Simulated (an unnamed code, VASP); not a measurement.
ZnSn4N in VASP and in the unnamed code

INCAR

```
SYSTEM = ZnSn4N
PREC = Accurate
ENCUT = 600
EDIFF = 1E-6
ISMEAR = 0
SIGMA = 0.1
LREAL = .FALSE.
LASPH = .TRUE.
NELM = 120
ALGO = Normal
ISIF = 2
LWAVE = .FALSE.
LCHARG = .FALSE.
GGA = PE
NBANDS = 46
GGA_COMPAT = .FALSE.
```

The input KPOINTS:

```
Automatic mesh
0
G
  8 8 8
  0 0 0
```

Contents of POSCAR:

```
ZnSn4N
1.0
    0.0000000000      4.2757342474      4.2757342474
    4.2757342474      0.0000000000      4.2757342474
    4.2757342474      4.2757342474      0.0000000000
Zn Sn N
1 4 1
Direct
    0.0000000000      0.0000000000      0.0000000000
    0.3751810180      0.3751810180      0.8744569460
    0.3751810180      0.8744569460      0.3751810180
    0.8744569460      0.3751810180      0.3751810180
    0.3751810180      0.3751810180      0.3751810180
    0.7500000000      0.7500000000      0.7500000000
```

Input for the unnamed code:

```yaml
crystal:
  lattice:
    - [0.0, 4.2757342474, 4.2757342474]
    - [4.2757342474, 0.0, 4.2757342474]
    - [4.2757342474, 4.2757342474, 0.0]
  atoms:
    - { symbol: Zn, position: [0.0, 0.0, 0.0] }
    - { symbol: Sn, position: [0.375181018, 0.375181018, 0.874456946] }
    - { symbol: Sn, position: [0.375181018, 0.874456946, 0.375181018] }
    - { symbol: Sn, position: [0.874456946, 0.375181018, 0.375181018] }
    - { symbol: Sn, position: [0.375181018, 0.375181018, 0.375181018] }
    - { symbol: "N", position: [0.75, 0.75, 0.75] }
basis:
  ecutwfc: 420
kpoints:
  mp_grid: { grid: [8, 8, 8] }
hamiltonian:
  xc: pbe
scf:
  occupations: { method: gaussian, width: 0.1 }
  mixing: { preconditioner: kerker_dos }
output:
  forces: true
  eigenvalues: true
  stress: true
```

Alike in both runs: task single point; functional PBE; k mesh 8 × 8 × 8; occupations gaussian, width 0.1 eV; no spin polarisation.

```csv
,VASP,unnamed code
version,VASP 6.6.1,unnamed code
potentials or method,"VASP PAW PBE potentials, release 64 (Zn, Sn_d, N)","scalar-relativistic, plane waves, PAW"
plane-wave cutoff (eV),600,420
valence electrons in the cell,73,73
```

|  | VASP | unnamed code | unnamed code less VASP |
| --- | --- | --- | --- |
| gap on the k mesh at the Fermi level (eV) | none | none | - |
| pressure (GPa) | -0.1 | 0.0 | +0.06 |

A gap of «none» marks a metal or a gap that the smearing closes.

Run times:

- unnamed code: 20 s of wall time on 1 thread of an Intel Xeon at 2.7 GHz, started by `dft run input.yaml --threads 1 --pin off --max-ram 2560MiB --backend cpu --events-out ev --progress --plain --runs-dir out`.

Each time is that of a single run on a host shared with other jobs, which can slow it. A run may also have computed things that aren't shown. The unnamed code was a development build.
